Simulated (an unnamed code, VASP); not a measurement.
Two plane-wave programs on CdIn2O4

```
Cd In O
1.0
     0.00000    4.60036    4.60036
     4.60036    0.00000    4.60036
     4.60036    4.60036    0.00000
Cd In O
2 4 8
Direct
  0.00000 0.00000 0.00000
  0.25000 0.25000 0.25000
  0.62500 0.62500 0.62500
  0.12500 0.62500 0.62500
  0.62500 0.62500 0.12500
  0.62500 0.12500 0.62500
  0.86188 0.86188 0.86188
  0.83563 0.38812 0.38812
  0.86188 0.86188 0.41437
  0.38812 0.83563 0.38812
  0.41437 0.86188 0.86188
  0.38812 0.38812 0.38812
  0.86188 0.41437 0.86188
  0.38812 0.38812 0.83563
```

Alike in both runs: task single point; functional LDA; k mesh 6 × 6 × 6; no spin polarisation.

```csv
,VASP,unnamed code
version,VASP 6.6.1,unnamed code
potentials or method,"VASP PAW LDA potentials, release 64 (Cd, In_d, O)","plane waves, PAW"
plane-wave cutoff (eV),600,420
occupations,"gaussian, width 0.01 eV",fixed
valence electrons in the cell,124,140
```

```csv
,VASP,unnamed code,unnamed code less VASP
gap on the k mesh at the Fermi level (eV),0.95,0.93,-0.018
pressure (GPa),-4.3,-5.0,-0.73
rms of the force components (eV/Å),0.006,0.010,+0.0038
```

LDA's correlation is that of Perdew and Zunger in VASP and of Perdew and Wang (1992) in the unnamed code. Atom by atom the forces differ by 0.017 eV/Å (rms over components). VASP's potentials hold 124 valence electrons a cell and the unnamed code's 140, so a difference there can come from the potentials and not from the codes.

Time and hardware:

- unnamed code: 7.8 s of wall time on 4 threads of an Arm Neoverse V1, started by `dft run input.yaml --threads 4 --pin off --max-ram 7372MiB --backend cpu --events-out ev --progress --plain --runs-dir out`.

Each run was timed once on a shared host, so it is rough. A run may also have computed things that aren't shown. The unnamed code was a development build. These times show the scale of the cost.
